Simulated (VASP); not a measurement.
# Th (Im-3m) in VASP: further runs

Runs on Th. Level: LDA. Tasks: single point.

All numbers are computed with VASP 6.6.1; they aren't measurements. Logs are shortened: lines on timing, memory, paths and dates and some standing lists are left out, and cuts for length are marked.

### Step 1. The cell of the first run

Symmetry: Im-3m, No. 229, cubic system. The conventional cell has a = 4.110 Å, b = 4.110 Å, c = 4.110 Å, α = 90.00°, β = 90.00°, γ = 90.00°. Th (site symmetry m-3m) has 14 Th at 3.56 to 4.11 Å within 4.7 Å.

This isn't the form of Th at room conditions, which is fcc.

### Step 2. Single point, LDA

INCAR

```
PREC = Accurate
ENCUT = 500
EDIFF = 1E-6
ISMEAR = 1
SIGMA = 0.01
LREAL = F
LASPH = T
NELM = 200
ALGO = Normal
ISIF = 2
LWAVE = F
LCHARG = F
GGA = CA
NBANDS = 12
GGA_COMPAT = F
LMAXMIX = 6
```

KPOINTS

```
Automatic mesh
0
Gamma
  3 3 3
```

POSCAR

```
Th
1.0
   -2.0550000000      2.0550000000      2.0550000000
    2.0550000000     -2.0550000000      2.0550000000
    2.0550000000      2.0550000000     -2.0550000000
Th
1
Direct
    0.0000000000      0.0000000000      0.0000000000
```

Potentials or basis: VASP PAW LDA potentials, release 64 (Th).

Launch:

```console
$ cat potpaw_LDA.64/Th/POTCAR > POTCAR
$ mpirun -np 1 vasp_std > vasp.out
```

OUTCAR:

```text
PREC = Accurate
   ENCUT = 500
   EDIFF = 1E-6
   ISMEAR = 1
   LREAL = F
   LASPH = T
   NELM = 200
   ISIF = 2
   GGA = CA

 ion  position               nearest neighbor table
   1  0.000  0.000  0.000-

  LATTYP: Found a body centered cubic cell.
 ALAT       =     4.1100000000

  Lattice vectors:

 A1 = (  -2.0550000000,   2.0550000000,   2.0550000000)
 A2 = (   2.0550000000,  -2.0550000000,   2.0550000000)
 A3 = (   2.0550000000,   2.0550000000,  -2.0550000000)

Analysis of symmetry for initial positions (statically):
=====================================================================
 Subroutine PRICEL returns:
 Original cell was already a primitive cell.

 Routine SETGRP: Setting up the symmetry group for a
 body centered cubic supercell.

 Subroutine GETGRP returns: Found 48 space group operations
 (whereof 48 operations were pure point group operations)
 out of a pool of 48 trial point group operations.

The static configuration has the point symmetry O_h .

Analysis of symmetry for dynamics (positions and initial velocities):
=====================================================================
 Subroutine PRICEL returns:
 Original cell was already a primitive cell.

 Routine SETGRP: Setting up the symmetry group for a
 body centered cubic supercell.

 Subroutine GETGRP returns: Found 48 space group operations
 (whereof 48 operations were pure point group operations)
 out of a pool of 48 trial point group operations.

The dynamic configuration has the point symmetry O_h .

 Subroutine INISYM returns: Found 48 space group operations
 (whereof 48 operations are pure point group operations),
 and found     1 'primitive' translations

----------------------------------------------------------------------------------------

                                     Primitive cell

  volume of cell :      34.7133

  direct lattice vectors                    reciprocal lattice vectors
    -2.055000000  2.055000000  2.055000000     0.000000000  0.243309002  0.243309002
     2.055000000 -2.055000000  2.055000000     0.243309002  0.000000000  0.243309002
     2.055000000  2.055000000 -2.055000000     0.243309002  0.243309002  0.000000000

  length of vectors
     3.559364410  3.559364410  3.559364410     0.344090891  0.344090891  0.344090891

  position of ions in fractional coordinates (direct lattice)
     0.000000000  0.000000000  0.000000000

[... 60 lines left out ...]
   ISIF   =      2    stress and relaxation
   ISYM   =      2    0-nonsym 1-usesym 2-fastsym
   POTIM  = 0.5000    time-step for ionic-motion
   TEBEG  =    0.0;   TEEND  =   0.0 temperature during run
   PSTRESS=    0.0 pullay stress
   NELECT =      12.0000    total number of electrons
   NUPDOWN=      -1.0000    fix difference up-down
   EMIN   =  10.00;   EMAX   =-10.00  energy-range for DOS
   EFERMI =   0.00;   METHOD = LEGACY
   ISMEAR =     1;   SIGMA  =   0.01  broadening in eV -4-tet -1-fermi 0-gaus
   EFERMI_NEDOS =   21; number of points for ismear=-14 and -15
   IALGO  =     38    algorithm
   IMIX   =      4    mixing-type and parameters
     AMIX     =   0.40;   BMIX     =  1.00
     AMIX_MAG =   1.60;   BMIX_MAG =  1.00
  volume/ion in A,a.u.               =      34.71       234.26
  Fermi-wavevector in a.u.,A,eV,Ry     =   1.148956  2.171212 17.961052  1.320100
  Thomas-Fermi vector in A             =   2.285628
   LORBIT       =      0    0 simple, 1 ext, 2 COOP (PROOUT), +10 PAW based schemes
   GGA     = CA    functional components
   LHFCALC =     F    Hartree Fock is set to
   AEXX    =    0.0000 exact exchange contribution
   IVDW    =     0    specifies the selected vdW correction
   LEPSILON=     F    determine dielectric tensor
   LRPA    =     F    only Hartree local field effects (RPA)
 non-spin polarized calculation
 Methfessel and Paxton  Order N= 1 SIGMA  =   0.01
  energy-cutoff  :      500.00
  volume of cell :       34.71
 maximum number of plane-waves:       935
 NGX is ok and might be reduce to    28
   NGX = 13   NGY = 13   NGZ = 13

 number of electron      11.9999999 magnetization

 Free energy of the ion-electron system (eV)
  ---------------------------------------------------
  ext. energy  EPLUGINS =         0.00000000
  ---------------------------------------------------
  free energy    TOTEN  =        -7.91657459 eV

  energy without entropy =       -7.91493031  energy(sigma->0) =       -7.91602650

 E-fermi :   7.0304     XC(G=0): -10.7053

 val. band max:        7.0296526433   @ k =   0.3333   0.3333   0.0000
 cond. band min:       7.4435982511   @ k =   0.3333   0.0000   0.0000
 fundamental gap:      0.4139456078
 Fermi energy:         7.0303933992

 k-point     1 :       0.0000    0.0000    0.0000
  band No.  band energies     occupation
      1     -32.8652      2.00000
      2      -9.8213      2.00000
      3      -9.8213      2.00000
      4      -9.8213      2.00000
      5       2.1594      2.00000
      6       7.7560      0.00000
      7       7.7560      0.00000
      8       7.7560      0.00000
      9       7.9917      0.00000
     10       7.9917      0.00000
     11       7.9917      0.00000
     12       9.4837      0.00000
[... 31 lines left out ...]
 k-point     4 :      -0.3333    0.3333    0.3333
  band No.  band energies     occupation
      1     -32.6245      2.00000
      2     -11.1079      2.00000
      3     -10.8006      2.00000
      4     -10.8006      2.00000
      5       4.8575      2.00000
      6       5.7072      2.00000
      7       7.9846      0.00000
      8       8.0054      0.00000
      9       8.0054      0.00000
     10       8.0227      0.00000
     11       9.4002      0.00000
     12       9.4002      0.00000

------------------------ aborting loop because EDIFF is reached ----------------------------------------

  FORCE on cell =-STRESS in cart. coord.  units (eV):
  Direction    XX          YY          ZZ          XY          YZ          ZX
  --------------------------------------------------------------------------------------
  -------------------------------------------------------------------------------------
  Total       -2.2699701     -2.2699701     -2.2699701      0.0000000      0.0000000     -0.0000000
  in kB     -104.7695910   -104.7695910   -104.7695910      0.0000000      0.0000000     -0.0000000
  external PRESSURE =    -104.7695910 kB  Pullay stress =       0.0000000 kB

 VOLUME and BASIS-vectors are now :
 -----------------------------------------------------------------------------
  energy-cutoff  :      500.00
  volume of cell :       34.71
      direct lattice vectors                 reciprocal lattice vectors
    -2.055000000  2.055000000  2.055000000     0.000000000  0.243309002  0.243309002
     2.055000000 -2.055000000  2.055000000     0.243309002  0.000000000  0.243309002
     2.055000000  2.055000000 -2.055000000     0.243309002  0.243309002  0.000000000

 POSITION                                       TOTAL-FORCE (eV/Angst)
 -----------------------------------------------------------------------------------
      0.00000      0.00000      0.00000        -0.000000      0.000000     -0.000000
 -----------------------------------------------------------------------------------
    total drift:                               -0.000000      0.000000     -0.000000

  FREE ENERGIE OF THE ION-ELECTRON SYSTEM (eV)
  ---------------------------------------------------
  free  energy   TOTEN  =        -7.9165745909 eV

  energy  without entropy=       -7.9149303124  energy(sigma->0) =       -7.91602650
```

OSZICAR:

```text
N       E                     dE             d eps       ncg     rms          rms(c)
DAV:   1     0.867361937708E+02    0.86736E+02   -0.52212E+03    96   0.941E+02
DAV:   2    -0.307890781771E+01   -0.89815E+02   -0.87413E+02   116   0.198E+02
DAV:   3    -0.874523873840E+01   -0.56663E+01   -0.55598E+01   144   0.592E+01
DAV:   4    -0.901056075381E+01   -0.26532E+00   -0.26431E+00   140   0.101E+01
DAV:   5    -0.901633476840E+01   -0.57740E-02   -0.56425E-02   136   0.142E+00    0.188E+01
DAV:   6    -0.811013551042E+01    0.90620E+00   -0.14300E+00   120   0.714E+00    0.126E+01
DAV:   7    -0.794251602868E+01    0.16762E+00   -0.16214E+00   128   0.755E+00    0.358E+00
DAV:   8    -0.793268713063E+01    0.98289E-02   -0.38508E-01   116   0.447E+00    0.154E+00
DAV:   9    -0.791733200815E+01    0.15355E-01   -0.94784E-02   112   0.202E+00    0.283E-01
DAV:  10    -0.791656544283E+01    0.76657E-03   -0.46091E-03   144   0.496E-01    0.987E-02
DAV:  11    -0.791657565006E+01   -0.10207E-04   -0.12827E-04   120   0.990E-02    0.523E-02
DAV:  12    -0.791657465857E+01    0.99148E-06   -0.11341E-05   152   0.203E-02    0.586E-03
DAV:  13    -0.791657459094E+01    0.67639E-07   -0.30546E-07    68   0.524E-03
   1 F= -.79165746E+01 E0= -.79160265E+01  d E =-.164428E-02
```

stdout:

```text
POSCAR found type information on POSCAR Th
 POSCAR found :  1 types and       1 ions
 scaLAPACK will be used
 LDA part: xc-table for (Slater(with rela. corr.)+CA(PZ))
 , standard interpolation
 POSCAR, INCAR and KPOINTS ok, starting setup
 FFT: planning ... GRIDC
 FFT: planning ... GRID_SOFT
 FFT: planning ... GRID
 WAVECAR not read
 entering main loop
```

Run time: 4.9 s. Hardware: 1 thread of Intel Xeon 8259CL, shared host; peak memory 0.15 GiB.

What came out:

```yaml
Free_energy: -7.9166 eV
Pressure: -10.5 GPa
Band_gap_on_the_k_mesh: zero (bands 6 and 7 overlap by 0.73 eV)
```

Caveat: the k points lie up to 0.72 Å⁻¹ apart, too coarse for converged energies and pressures of a metal; spin-orbit coupling is left out, which moves the levels of the heavy elements.

### Step 3. Single point, LDA

INCAR

```
SYSTEM = Th
PREC = Accurate ; ENCUT = 500
EDIFF = 1E-6 ; ISMEAR = 1
SIGMA = 0.01 ; LREAL = .False.
LASPH = .True. ; NELM = 200
ALGO = Normal ; ISIF = 2
LWAVE = .False. ; LCHARG = .False.
NBANDS = 12 ; GGA_COMPAT = .False.
LMAXMIX = 6
```

KPOINTS

```
Automatic mesh
0
Gamma
  4 4 4
  0 0 0
```

POSCAR is that of step 2.

Potentials or basis: VASP PAW LDA potentials, release 64 (Th).

Launch:

```console
$ cat potpaw_LDA.64/Th/POTCAR > POTCAR
$ mpirun -np 1 vasp_std > vasp.out
```

OUTCAR:

```text
SYSTEM = Th
   PREC = Accurate
   ENCUT = 500
   EDIFF = 1E-6
   ISMEAR = 1
   LREAL = .False.
   LASPH = .True.
   NELM = 200
   ISIF = 2

 ion  position               nearest neighbor table
   1  0.000  0.000  0.000-

  LATTYP: Found a body centered cubic cell.
 ALAT       =     4.1100000000

  Lattice vectors:

 A1 = (  -2.0550000000,   2.0550000000,   2.0550000000)
 A2 = (   2.0550000000,  -2.0550000000,   2.0550000000)
 A3 = (   2.0550000000,   2.0550000000,  -2.0550000000)

Analysis of symmetry for initial positions (statically):
=====================================================================
 Subroutine PRICEL returns:
 Original cell was already a primitive cell.

 Routine SETGRP: Setting up the symmetry group for a
 body centered cubic supercell.

 Subroutine GETGRP returns: Found 48 space group operations
 (whereof 48 operations were pure point group operations)
 out of a pool of 48 trial point group operations.

The static configuration has the point symmetry O_h .

Analysis of symmetry for dynamics (positions and initial velocities):
=====================================================================
 Subroutine PRICEL returns:
 Original cell was already a primitive cell.

 Routine SETGRP: Setting up the symmetry group for a
 body centered cubic supercell.

 Subroutine GETGRP returns: Found 48 space group operations
 (whereof 48 operations were pure point group operations)
 out of a pool of 48 trial point group operations.

The dynamic configuration has the point symmetry O_h .

 Subroutine INISYM returns: Found 48 space group operations
 (whereof 48 operations are pure point group operations),
 and found     1 'primitive' translations

----------------------------------------------------------------------------------------

                                     Primitive cell

  volume of cell :      34.7133

  direct lattice vectors                    reciprocal lattice vectors
    -2.055000000  2.055000000  2.055000000     0.000000000  0.243309002  0.243309002
     2.055000000 -2.055000000  2.055000000     0.243309002  0.000000000  0.243309002
     2.055000000  2.055000000 -2.055000000     0.243309002  0.243309002  0.000000000

  length of vectors
     3.559364410  3.559364410  3.559364410     0.344090891  0.344090891  0.344090891

  position of ions in fractional coordinates (direct lattice)
     0.000000000  0.000000000  0.000000000

  ion indices of the primitive-cell ions
   primitive index   ion index
                 1           1

----------------------------------------------------------------------------------------

 KPOINTS: Automatic mesh

Automatic generation of k-mesh.
 Grid dimensions read from file:
 generate k-points for:    4    4    4

 Generating k-lattice:

  Cartesian coordinates                     Fractional coordinates (reciprocal lattice)
     0.000000000  0.060827251  0.060827251     0.250000000  0.000000000  0.000000000
     0.060827251  0.000000000  0.060827251     0.000000000  0.250000000  0.000000000
     0.060827251  0.060827251  0.000000000     0.000000000  0.000000000  0.250000000

  Length of vectors
     0.086022723  0.086022723  0.086022723

  Shift w.r.t. Gamma in fractional coordinates (k-lattice)
     0.000000000  0.000000000  0.000000000

 Subroutine IBZKPT returns following result:
 ===========================================

 Found      8 irreducible k-points:

 Following reciprocal coordinates:
            Coordinates               Weight
  0.000000  0.000000  0.000000      1.000000
  0.250000  0.000000  0.000000     12.000000
  0.500000  0.000000  0.000000      6.000000
  0.250000  0.250000  0.000000     24.000000
  0.250000  0.250000  0.250000      2.000000
 -0.250000  0.250000  0.250000      6.000000
  0.500000  0.500000  0.250000     12.000000
  0.500000  0.500000  0.500000      1.000000
   k-points           NKPTS =      8   k-points in BZ     NKDIM =      8   number of bands    NBANDS=     12
   number of dos      NEDOS =    301   number of ions     NIONS =      1
   total plane-waves  NPLWV =  21952
   dimension x,y,z NGX =    28 NGY =   28 NGZ =   28
   dimension x,y,z NGXF=    56 NGYF=   56 NGZF=   56
   ions per type =               1
   NGX,Y,Z   is equivalent  to a cutoff of  13.08, 13.08, 13.08 a.u.
   NGXF,Y,Z  is equivalent  to a cutoff of  26.16, 26.16, 26.16 a.u.
 SYSTEM =  Th
   PREC   = accura    normal or accurate (medium, high low for compatibility)
   ISTART =      0    job   : 0-new  1-cont  2-samecut
   ICHARG =      2    charge: 1-file 2-atom 10-const
   ISPIN  =      1    spin polarized calculation?
   LNONCOLLINEAR =      F non collinear calculations
   LSORBIT =      F    spin-orbit coupling
   LASPH  =      T    aspherical Exc in radial PAW
   ENCUT  =  500.0 eV  36.75 Ry    6.06 a.u.   6.49  6.49  6.49*2*pi/ulx,y,z
   NELM   =    200;   NELMIN=  2; NELMDL= -5     # of ELM steps
   EDIFF  = 0.1E-05   stopping-criterion for ELM
   LREAL  =      F    real-space projection
   EDIFFG = 0.1E-04   stopping-criterion for IOM
   NSW    =      0    number of steps for IOM
   IBRION =     -1    ionic relax: 0-MD 1-quasi-New 2-CG
   NFREE  =      0    steps in history (QN), initial steepest desc. (CG)
   ISIF   =      2    stress and relaxation
   ISYM   =      2    0-nonsym 1-usesym 2-fastsym
   POTIM  = 0.5000    time-step for ionic-motion
   TEBEG  =    0.0;   TEEND  =   0.0 temperature during run
   PSTRESS=    0.0 pullay stress
   NELECT =      12.0000    total number of electrons
   NUPDOWN=      -1.0000    fix difference up-down
   EMIN   =  10.00;   EMAX   =-10.00  energy-range for DOS
   EFERMI =   0.00;   METHOD = LEGACY
   ISMEAR =     1;   SIGMA  =   0.01  broadening in eV -4-tet -1-fermi 0-gaus
   EFERMI_NEDOS =   21; number of points for ismear=-14 and -15
   IALGO  =     38    algorithm
   IMIX   =      4    mixing-type and parameters
     AMIX     =   0.40;   BMIX     =  1.00
     AMIX_MAG =   1.60;   BMIX_MAG =  1.00
  volume/ion in A,a.u.               =      34.71       234.26
  Fermi-wavevector in a.u.,A,eV,Ry     =   1.148956  2.171212 17.961052  1.320100
  Thomas-Fermi vector in A             =   2.285628
   LORBIT       =      0    0 simple, 1 ext, 2 COOP (PROOUT), +10 PAW based schemes
   GGA     = CA    functional components
   LHFCALC =     F    Hartree Fock is set to
   AEXX    =    0.0000 exact exchange contribution
   IVDW    =     0    specifies the selected vdW correction
   LEPSILON=     F    determine dielectric tensor
   LRPA    =     F    only Hartree local field effects (RPA)
 non-spin polarized calculation
 Methfessel and Paxton  Order N= 1 SIGMA  =   0.01
  energy-cutoff  :      500.00
  volume of cell :       34.71
 maximum number of plane-waves:       935
 NGX is ok and might be reduce to    28
   NGX = 13   NGY = 13   NGZ = 13

 number of electron      11.9999999 magnetization

 Free energy of the ion-electron system (eV)
  ---------------------------------------------------
  ext. energy  EPLUGINS =         0.00000000
  ---------------------------------------------------
  free energy    TOTEN  =        -7.85837868 eV

  energy without entropy =       -7.85786518  energy(sigma->0) =       -7.85820751

 E-fermi :   6.8326     XC(G=0): -10.7095

 val. band max:        6.5475904344   @ k =   0.2500   0.0000   0.0000
 cond. band min:       6.8335511916   @ k =   0.2500   0.0000   0.0000
 fundamental gap:      0.2859607572
 Fermi energy:         6.8325611255

 k-point     1 :       0.0000    0.0000    0.0000
  band No.  band energies     occupation
      1     -32.8516      2.00000
      2      -9.8220      2.00000
      3      -9.8220      2.00000
      4      -9.8220      2.00000
      5       2.1495      2.00000
      6       7.7660      0.00000
      7       7.7660      0.00000
      8       7.7660      0.00000
      9       7.9585      0.00000
     10       7.9585      0.00000
     11       7.9585      0.00000
     12       9.5203      0.00000
[... 91 lines left out ...]
 k-point     8 :       0.5000    0.5000    0.5000
  band No.  band energies     occupation
      1     -32.5404      2.00000
      2     -11.1249      2.00000
      3     -11.1249      2.00000
      4     -11.1249      2.00000
      5       4.1546      2.00000
      6       4.1546      2.00000
      7       8.0649      0.00000
      8       8.5118      0.00000
      9       8.5118      0.00000
     10       8.5118      0.00000
     11       9.7091      0.00000
     12       9.7091      0.00000

------------------------ aborting loop because EDIFF is reached ----------------------------------------

  FORCE on cell =-STRESS in cart. coord.  units (eV):
  Direction    XX          YY          ZZ          XY          YZ          ZX
  --------------------------------------------------------------------------------------
  -------------------------------------------------------------------------------------
  Total       -1.7098219     -1.7098219     -1.7098219      0.0000000      0.0000000      0.0000000
  in kB      -78.9161686    -78.9161686    -78.9161686      0.0000000      0.0000000      0.0000000
  external PRESSURE =     -78.9161686 kB  Pullay stress =       0.0000000 kB

 VOLUME and BASIS-vectors are now :
 -----------------------------------------------------------------------------
  energy-cutoff  :      500.00
  volume of cell :       34.71
      direct lattice vectors                 reciprocal lattice vectors
    -2.055000000  2.055000000  2.055000000     0.000000000  0.243309002  0.243309002
     2.055000000 -2.055000000  2.055000000     0.243309002  0.000000000  0.243309002
     2.055000000  2.055000000 -2.055000000     0.243309002  0.243309002  0.000000000

 POSITION                                       TOTAL-FORCE (eV/Angst)
 -----------------------------------------------------------------------------------
      0.00000      0.00000      0.00000         0.000000     -0.000000     -0.000000
 -----------------------------------------------------------------------------------
    total drift:                               -0.000000      0.000000      0.000000

  FREE ENERGIE OF THE ION-ELECTRON SYSTEM (eV)
  ---------------------------------------------------
  free  energy   TOTEN  =        -7.8583786763 eV

  energy  without entropy=       -7.8578651762  energy(sigma->0) =       -7.85820751
```

Wall time 8.7 s (1 thread of Intel Xeon 8259CL, shared host); peak memory 0.15 GiB.

Results:

```
Free energy            : -7.8584 eV
Pressure               : -7.9 GPa
Band gap on the k mesh : zero (bands 6 and 7 overlap by 0.93 eV)
```

Caveat: the k points lie up to 0.54 Å⁻¹ apart, too coarse for converged energies and pressures of a metal; spin-orbit coupling is left out, which moves the levels of the heavy elements.

The gap in the log of VASP goes by the Fermi energy; the results here count the filled bands.